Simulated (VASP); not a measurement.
# CdS (F-43m) in VASP: single point with LDA

Aim: the single point of CdS with LDA.

Everything below comes from runs of VASP 6.6.1. Logs are shortened: lines on timing, memory, paths and dates and some standing lists are left out, and cuts for length are marked.

### Step 1. The cell of the first run

Symmetry: F-43m, No. 216, cubic system. Conventional cell: a = 5.833 Å, b = 5.833 Å, c = 5.833 Å, α = 90.00°, β = 90.00°, γ = 90.00°. Within 3.3 Å of Cd (site symmetry -43m) lie 4 S at 2.53 Å. S (site symmetry -43m) has 4 Cd at 2.53 Å within 3.3 Å.

### Step 2. Single point, LDA

INCAR

```
PREC = Accurate ; ENCUT = 500
EDIFF = 1E-6 ; ISMEAR = 0
SIGMA = 0.1 ; LREAL = F
LASPH = T ; NELM = 120
ALGO = Normal ; ISIF = 2
LWAVE = F ; LCHARG = F
NBANDS = 16 ; GGA_COMPAT = F
```

KPOINTS

```
regular mesh
0
Gamma
  6 6 6
```

POSCAR

```
CdS
1.0
    0.0000000000      2.9165000000      2.9165000000
    2.9165000000      0.0000000000      2.9165000000
    2.9165000000      2.9165000000      0.0000000000
Cd S
1 1
Direct
    0.0000000000      0.0000000000      0.0000000000
    0.2500000000      0.2500000000      0.2500000000
```

Potentials or basis: VASP PAW LDA potentials, release 64 (Cd, S).

Started as:

```console
$ cat potpaw_LDA.64/Cd/POTCAR potpaw_LDA.64/S/POTCAR > POTCAR
$ mpirun -np 1 vasp_std > vasp.out
```

OUTCAR:

```text
PREC = Accurate
   ENCUT = 500
   EDIFF = 1E-6
   ISMEAR = 0
   LREAL = F
   LASPH = T
   NELM = 120
   ISIF = 2

 ion  position               nearest neighbor table
   1  0.000  0.000  0.000-   2 2.53   2 2.53   2 2.53   2 2.53
   2  0.250  0.250  0.250-   1 2.53   1 2.53   1 2.53   1 2.53

  LATTYP: Found a face centered cubic cell.
 ALAT       =     5.8330000000

  Lattice vectors:

 A1 = (   0.0000000000,   2.9165000000,   2.9165000000)
 A2 = (   2.9165000000,   0.0000000000,   2.9165000000)
 A3 = (   2.9165000000,   2.9165000000,   0.0000000000)

Analysis of symmetry for initial positions (statically):
=====================================================================
 Subroutine PRICEL returns:
 Original cell was already a primitive cell.

 Routine SETGRP: Setting up the symmetry group for a
 face centered cubic supercell.

 Subroutine GETGRP returns: Found 24 space group operations
 (whereof 24 operations were pure point group operations)
 out of a pool of 48 trial point group operations.

The static configuration has the point symmetry T_d .

Analysis of symmetry for dynamics (positions and initial velocities):
=====================================================================
 Subroutine PRICEL returns:
 Original cell was already a primitive cell.

 Routine SETGRP: Setting up the symmetry group for a
 face centered cubic supercell.

 Subroutine GETGRP returns: Found 24 space group operations
 (whereof 24 operations were pure point group operations)
 out of a pool of 48 trial point group operations.

The dynamic configuration has the point symmetry T_d .

 Subroutine INISYM returns: Found 24 space group operations
 (whereof 24 operations are pure point group operations),
 and found     1 'primitive' translations

----------------------------------------------------------------------------------------

                                     Primitive cell

  volume of cell :      49.6153

  direct lattice vectors                    reciprocal lattice vectors
     0.000000000  2.916500000  2.916500000    -0.171438368  0.171438368  0.171438368
     2.916500000  0.000000000  2.916500000     0.171438368 -0.171438368  0.171438368
     2.916500000  2.916500000  0.000000000     0.171438368  0.171438368 -0.171438368

  length of vectors
     4.124553855  4.124553855  4.124553855     0.296939964  0.296939964  0.296939964

  position of ions in fractional coordinates (direct lattice)
     0.000000000  0.000000000  0.000000000
     0.250000000  0.250000000  0.250000000

  ion indices of the primitive-cell ions
   primitive index   ion index
                 1           1
                 2           2

----------------------------------------------------------------------------------------

 KPOINTS: regular mesh

Automatic generation of k-mesh.
 Grid dimensions read from file:
 generate k-points for:    6    6    6

 Generating k-lattice:

  Cartesian coordinates                     Fractional coordinates (reciprocal lattice)
    -0.028573061  0.028573061  0.028573061     0.166666667  0.000000000  0.000000000
     0.028573061 -0.028573061  0.028573061     0.000000000  0.166666667  0.000000000
     0.028573061  0.028573061 -0.028573061     0.000000000  0.000000000  0.166666667

  Length of vectors
     0.049489994  0.049489994  0.049489994

  Shift w.r.t. Gamma in fractional coordinates (k-lattice)
     0.000000000  0.000000000  0.000000000

 Subroutine IBZKPT returns following result:
 ===========================================

 Found     16 irreducible k-points:

 Following reciprocal coordinates:
            Coordinates               Weight
  0.000000  0.000000  0.000000      1.000000
  0.166667  0.000000  0.000000      8.000000
  0.333333  0.000000  0.000000      8.000000
  0.500000  0.000000  0.000000      4.000000
  0.166667  0.166667  0.000000      6.000000
  0.333333  0.166667  0.000000     24.000000
[... 8 lines left out ...]
 -0.333333  0.333333  0.166667     24.000000
 -0.333333  0.500000  0.166667     12.000000
   k-points           NKPTS =     16   k-points in BZ     NKDIM =     16   number of bands    NBANDS=     16
   number of dos      NEDOS =    301   number of ions     NIONS =      2
   total plane-waves  NPLWV =  27000
   dimension x,y,z NGX =    30 NGY =   30 NGZ =   30
   dimension x,y,z NGXF=    60 NGYF=   60 NGZF=   60
   ions per type =               1   1
   NGX,Y,Z   is equivalent  to a cutoff of  12.09, 12.09, 12.09 a.u.
   NGXF,Y,Z  is equivalent  to a cutoff of  24.18, 24.18, 24.18 a.u.
 SYSTEM =  unknown system
   PREC   = accura    normal or accurate (medium, high low for compatibility)
   ISTART =      0    job   : 0-new  1-cont  2-samecut
   ICHARG =      2    charge: 1-file 2-atom 10-const
   ISPIN  =      1    spin polarized calculation?
   LNONCOLLINEAR =      F non collinear calculations
   LSORBIT =      F    spin-orbit coupling
   LASPH  =      T    aspherical Exc in radial PAW
   ENCUT  =  500.0 eV  36.75 Ry    6.06 a.u.   7.52  7.52  7.52*2*pi/ulx,y,z
   NELM   =    120;   NELMIN=  2; NELMDL= -5     # of ELM steps
   EDIFF  = 0.1E-05   stopping-criterion for ELM
   LREAL  =      F    real-space projection
   EDIFFG = 0.1E-04   stopping-criterion for IOM
   NSW    =      0    number of steps for IOM
   IBRION =     -1    ionic relax: 0-MD 1-quasi-New 2-CG
   NFREE  =      0    steps in history (QN), initial steepest desc. (CG)
   ISIF   =      2    stress and relaxation
   ISYM   =      2    0-nonsym 1-usesym 2-fastsym
   POTIM  = 0.5000    time-step for ionic-motion
   TEBEG  =    0.0;   TEEND  =   0.0 temperature during run
   PSTRESS=    0.0 pullay stress
   NELECT =      18.0000    total number of electrons
   NUPDOWN=      -1.0000    fix difference up-down
   EMIN   =  10.00;   EMAX   =-10.00  energy-range for DOS
   EFERMI =   0.00;   METHOD = LEGACY
   ISMEAR =     0;   SIGMA  =   0.10  broadening in eV -4-tet -1-fermi 0-gaus
   EFERMI_NEDOS =   21; number of points for ismear=-14 and -15
   IALGO  =     38    algorithm
   IMIX   =      4    mixing-type and parameters
     AMIX     =   0.40;   BMIX     =  1.00
     AMIX_MAG =   1.60;   BMIX_MAG =  1.00
  volume/ion in A,a.u.               =      24.81       167.41
  Fermi-wavevector in a.u.,A,eV,Ry     =   1.167599  2.206442 18.548649  1.363287
  Thomas-Fermi vector in A             =   2.304097
   LORBIT       =      0    0 simple, 1 ext, 2 COOP (PROOUT), +10 PAW based schemes
   GGA     = CA    functional components
   LHFCALC =     F    Hartree Fock is set to
   AEXX    =    0.0000 exact exchange contribution
   IVDW    =     0    specifies the selected vdW correction
   LEPSILON=     F    determine dielectric tensor
   LRPA    =     F    only Hartree local field effects (RPA)
 non-spin polarized calculation
 Gauss-broadening in eV      SIGMA  =   0.10
  energy-cutoff  :      500.00
  volume of cell :       49.62
 maximum number of plane-waves:      1278
   NGX = 15   NGY = 15   NGZ = 15

 number of electron      18.0000003 magnetization

 Free energy of the ion-electron system (eV)
  ---------------------------------------------------
  ext. energy  EPLUGINS =         0.00000000
  ---------------------------------------------------
  free energy    TOTEN  =        -7.39488090 eV

  energy without entropy =       -7.39488090  energy(sigma->0) =       -7.39488090

 E-fermi :   1.5867     XC(G=0):  -9.5855

 val. band max:        1.1298505694   @ k =   0.0000   0.0000   0.0000
 cond. band min:       2.0200743506   @ k =   0.0000   0.0000   0.0000
 fundamental gap:      0.8902237812
 Fermi energy:         1.5867200553

 k-point     1 :       0.0000    0.0000    0.0000
  band No.  band energies     occupation
      1     -11.2262      2.00000
      2      -6.6504      2.00000
      3      -6.6504      2.00000
      4      -6.6504      2.00000
      5      -6.1659      2.00000
      6      -6.1659      2.00000
[... 8 lines left out ...]
     15      12.5707      0.00000
     16      12.5707      0.00000

 k-point     2 :       0.1667    0.0000    0.0000
  band No.  band energies     occupation
      1     -11.1157      2.00000
      2      -6.6123      2.00000
      3      -6.6123      2.00000
      4      -6.5534      2.00000
      5      -6.1669      2.00000
      6      -6.1669      2.00000
[... 8 lines left out ...]
     15      11.7158      0.00000
     16      12.6446      0.00000

 k-point     3 :       0.3333    0.0000    0.0000
  band No.  band energies     occupation
      1     -10.8934      2.00000
      2      -6.5504      2.00000
      3      -6.5504      2.00000
      4      -6.1820      2.00000
      5      -6.1495      2.00000
      6      -6.1495      2.00000
[... 8 lines left out ...]
     15      12.1273      0.00000
     16      12.1273      0.00000

 k-point     4 :       0.5000    0.0000    0.0000
  band No.  band energies     occupation
      1     -10.7830      2.00000
      2      -6.5294      2.00000
      3      -6.5294      2.00000
      4      -6.1280      2.00000
      5      -6.1280      2.00000
      6      -5.7809      2.00000
[... 8 lines left out ...]
     15      13.6093      0.00000
     16      13.6093      0.00000
[... 172 lines left out ...]
 k-point    14 :       0.5000    0.3333    0.1667
  band No.  band energies     occupation
      1     -10.7520      2.00000
      2      -6.4612      2.00000
      3      -6.4528      2.00000
      4      -6.2674      2.00000
      5      -6.1262      2.00000
      6      -5.8737      2.00000
[... 8 lines left out ...]
     15      13.9846      0.00000
     16      14.2774      0.00000

 k-point    15 :      -0.3333    0.3333    0.1667
  band No.  band energies     occupation
      1     -10.6821      2.00000
      2      -6.4583      2.00000
      3      -6.4130      2.00000
      4      -6.2101      2.00000
      5      -6.1480      2.00000
      6      -5.5983      2.00000
[... 8 lines left out ...]
     15      13.4264      0.00000
     16      14.3904      0.00000

 k-point    16 :      -0.3333    0.5000    0.1667
  band No.  band energies     occupation
      1     -10.6480      2.00000
      2      -6.4233      2.00000
      3      -6.3773      2.00000
      4      -6.2467      2.00000
      5      -6.1236      2.00000
      6      -5.5670      2.00000
[... 8 lines left out ...]
     15      14.2556      0.00000
     16      14.2839      0.00000

------------------------ aborting loop because EDIFF is reached ----------------------------------------

  FORCE on cell =-STRESS in cart. coord.  units (eV):
  Direction    XX          YY          ZZ          XY          YZ          ZX
  --------------------------------------------------------------------------------------
  -------------------------------------------------------------------------------------
  Total       -0.6168387     -0.6168387     -0.6168387      0.0000000      0.0000000      0.0000000
  in kB      -19.9189417    -19.9189417    -19.9189417      0.0000000      0.0000000      0.0000000
  external PRESSURE =     -19.9189417 kB  Pullay stress =       0.0000000 kB

 VOLUME and BASIS-vectors are now :
 -----------------------------------------------------------------------------
  energy-cutoff  :      500.00
  volume of cell :       49.62
      direct lattice vectors                 reciprocal lattice vectors
     0.000000000  2.916500000  2.916500000    -0.171438368  0.171438368  0.171438368
     2.916500000  0.000000000  2.916500000     0.171438368 -0.171438368  0.171438368
     2.916500000  2.916500000  0.000000000     0.171438368  0.171438368 -0.171438368

 POSITION                                       TOTAL-FORCE (eV/Angst)
 -----------------------------------------------------------------------------------
      0.00000      0.00000      0.00000         0.000000      0.000000      0.000000
      1.45825      1.45825      1.45825        -0.000000     -0.000000     -0.000000
 -----------------------------------------------------------------------------------
    total drift:                                0.000000      0.000000      0.000000

  FREE ENERGIE OF THE ION-ELECTRON SYSTEM (eV)
  ---------------------------------------------------
  free  energy   TOTEN  =        -7.3948808973 eV

  energy  without entropy=       -7.3948808973  energy(sigma->0) =       -7.39488090
```

Run time: 11 s. Hardware: 1 thread of Intel Xeon 8481C, shared host; peak memory 0.15 GiB.

What came out:

```yaml
Free_energy: -7.3949 eV
Pressure: -2.0 GPa
Band_gap_on_the_k_mesh: 0.89 eV
```
